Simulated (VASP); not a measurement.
Te2Pt, 6 atoms in the cell. The cell holds a slab with vacuum, 6 atoms: a = 4.046 Å, b = 4.046 Å, c = 23.818 Å, α = 90.00°, β = 90.00°, γ = 120.00°. 

* Program: VASP 6.6.1
* Task: single point
* Functional: HSE06
* Potentials or basis: VASP PAW PBE potentials, release 64 (Te, Pt)
* Cutoff: 400 eV
* k mesh: 4 × 4 × 1
* Occupations: gaussian, width 0.1 eV
* Spin: no spin polarisation
* Dipole correction: yes
* Grid for exact exchange (PRECFOCK): Normal
* Further INCAR settings: ALGO = Normal; EDIFF = 1e-06; NBANDS = 31
* Share of exact exchange: 0.25
* Screening parameter: 0.2079 1/Å

Potentials or basis: VASP PAW PBE potentials, release 64 (Te, Pt).

Run with:

```bash
$ cat potpaw_PBE.64/Te/POTCAR potpaw_PBE.64/Pt/POTCAR > POTCAR
$ cp INCAR.step1 INCAR
$ mpirun -np 1 vasp_std > vasp.out
$ cp INCAR.step2 INCAR
$ mpirun -np 1 vasp_std > vasp.out
```

Hardware: 1 thread of Intel(R) Xeon(R) Platinum 8259CL CPU @ 2.50GHz (Skylake/Cascade Lake), with other jobs on the host.

**Question.** How long does it take, and how much memory?

**Answer.** Run time: 14 min on 1 thread of Intel(R) Xeon(R) Platinum 8259CL CPU @ 2.50GHz (Skylake/Cascade Lake), with other jobs on the host, peak memory 0.5 GiB. Counts: k points 4.
